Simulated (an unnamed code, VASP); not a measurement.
**CoO: VASP beside the unnamed code**

INCAR

```
ALGO = Normal ; EDIFF = 1E-6
ENCUT = 600 ; GGA_COMPAT = F
ISIF = 2 ; ISMEAR = 1
ISPIN = 2 ; LASPH = T
LCHARG = T ; LELF = T
LMAXMIX = 4 ; LORBIT = 11
LREAL = F ; LVHAR = T
LWAVE = F ; MAGMOM = 2.5 0
NBANDS = 18 ; NELM = 200
PREC = Accurate ; SIGMA = 0.15
```

KPOINTS

```
k-points
0
Gamma
  11 11 11
```

Contents of POSCAR:

```
CoO
1.0
   -1.5375761362      1.5375761362      2.1485770808
    1.5375761362     -1.5375761362      2.1485770808
    1.5375761362      1.5375761362     -2.1485770808
Co O
1 1
Direct
    0.0000000000      0.0000000000      0.0000000000
    0.5000000000      0.5000000000      0.0000000000
```

Input for the unnamed code:

```yaml
crystal:
  lattice:
    - [-1.5375761362127023, 1.5375761362127023, 2.14857708082357]
    - [1.5375761362127023, -1.5375761362127023, 2.14857708082357]
    - [1.5375761362127023, 1.5375761362127023, -2.14857708082357]
  atoms:
    - { symbol: Co, position: [0.0, 0.0, 0.0], spin: 2.5 }
    - { symbol: O, position: [0.5, 0.5, 0.0] }
kpoints:
  mp_grid:
    grid: [11, 11, 11]
hamiltonian:
  xc: lda
  pseudopotentials:
    kind: all_electron
    lapw: {}
magnetization:
  spin_polarized: true
scf:
  occupations:
    method: cold
    width: 0.15
```

Alike in both runs: task single point; functional LDA; k mesh 11 × 11 × 11; collinear spin.

```csv
,VASP,unnamed code
version,VASP 6.6.1,unnamed code
potentials or method,"VASP PAW LDA potentials, release 64 (Co, O), cutoff 600 eV",all-electron (LAPW or listed datasets)
occupations,"methfessel-paxton of order 1, width 0.15 eV","cold, width 0.15 eV"
```

The unnamed code gave:

```
net moment per atom (μB)                                      : 1.49
size of the moment on the site where the two differ most (μB) : 2.60
```

Question: Which values does VASP return?

Answer: net moment per atom (μB): 1.46; size of the moment on the site where the two differ most (μB): 2.52.

LDA's correlation is that of Perdew and Zunger in VASP and of Perdew and Wang (1992) in the unnamed code. Site moments also hang on the region over which each program counts them. The unnamed code ran all-electron here, and VASP with PAW potentials. The unnamed code's warnings: stability check not made.

Time and hardware:

- unnamed code: 59 s of wall time on 1 thread of an Arm Neoverse V1.

Each run was timed once on a shared host, so it is rough. A time includes anything else that the run computed. The unnamed code was a development build. These times show the scale of the cost.
